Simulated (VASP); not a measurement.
Crystal: AgCl.

```
Ag Cl
1.0
     3.39559    0.00000    0.00000
     0.00000    3.39559    0.00000
     0.00000    0.00000    3.39559
Ag Cl
1 1
Direct
  0.00000 0.00000 0.00000
  0.50000 0.50000 0.50000
```

Program: VASP 6.6.1. Alike in all runs: task single point; cell as given; k mesh 8 × 8 × 8; cutoff (eV) 520.

Q: Order these runs on this cell by their pressure, lowest first.
A. level LDA; potentials or basis VASP PAW LDA potentials, release 64 (Ag, Cl); spin off; smearing gaussian 0.01 eV
B. level r2SCAN; potentials or basis VASP PAW PBE potentials, release 64 (Ag, Cl); spin off; smearing gaussian 0.01 eV
C. level PBE; potentials or basis VASP PAW PBE potentials, release 64 (Ag, Cl); spin non-collinear, zero start, SOC; smearing fermi-dirac 0.02 eV

A: A (-6.3 GPa), B (-0.1 GPa), C (1.4 GPa).

Caveats: the structure was generated, so it needn't be the stable form of AgCl; the cell stands under tension (at least some runs); the PAW data sets were made with another functional, which shifts forces and pressure a little (at least some runs).

Wall times with 2 atoms in the input: LDA single point, 20 s; PBE single point with spin-orbit coupling, 61 s; r2SCAN single point, 76 s. They ran on one MPI rank of AMD EPYC 9755. The times give a sense of scale, and aren't a controlled comparison. The hosts were shared with other jobs.
